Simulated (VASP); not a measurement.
Here is a VASP 6.6.1 calculation.

INCAR

```
SYSTEM = Zn
PREC = Accurate ; ENCUT = 520
EDIFF = 1E-8 ; ISMEAR = -1
SIGMA = 0.05 ; LREAL = .FALSE.
LASPH = .TRUE. ; NELM = 100
ALGO = Normal ; ISIF = 2
LWAVE = .FALSE. ; LCHARG = .FALSE.
GGA = PE ; LEFG = .TRUE.
NBANDS = 19
```

KPOINTS

```
regular mesh
0
G
  11 11 11
  0 0 0
```

POSCAR

```
Zn
1.0
    0.0000000000      2.9565946775      2.9565946775
    2.9565946775      0.0000000000      2.9565946775
    2.9565946775      2.9565946775      0.0000000000
Zn
2
Direct
    0.0000000000      0.0000000000      0.0000000000
    0.2500000000      0.2500000000      0.2500000000
```

Potentials or basis: VASP PAW PBE potentials, release 64 (Zn).

Run with:

```bash
$ cat potpaw_PBE.64/Zn/POTCAR > POTCAR
$ mpirun -np 1 vasp_std > vasp.out
```

(1) Estimate the pressure.

(2) What does it give for the band gap on the k mesh?

## Answers

(1) -1.0 GPa.

(2) zero (band 12 reaches 5.10 eV, above the bottom of band 13 at -0.45 eV).

Caveat: without QUAD_EFG the Cq values of the log hold for a quadrupole moment of 1 mb, not for the nuclei.

Run time: the VASP run behind this (2 atoms in its input) needed 41 s of wall time on one MPI rank of Intel Xeon Platinum 8488C (Sapphire Rapids). The host was shared, so the time is rough.
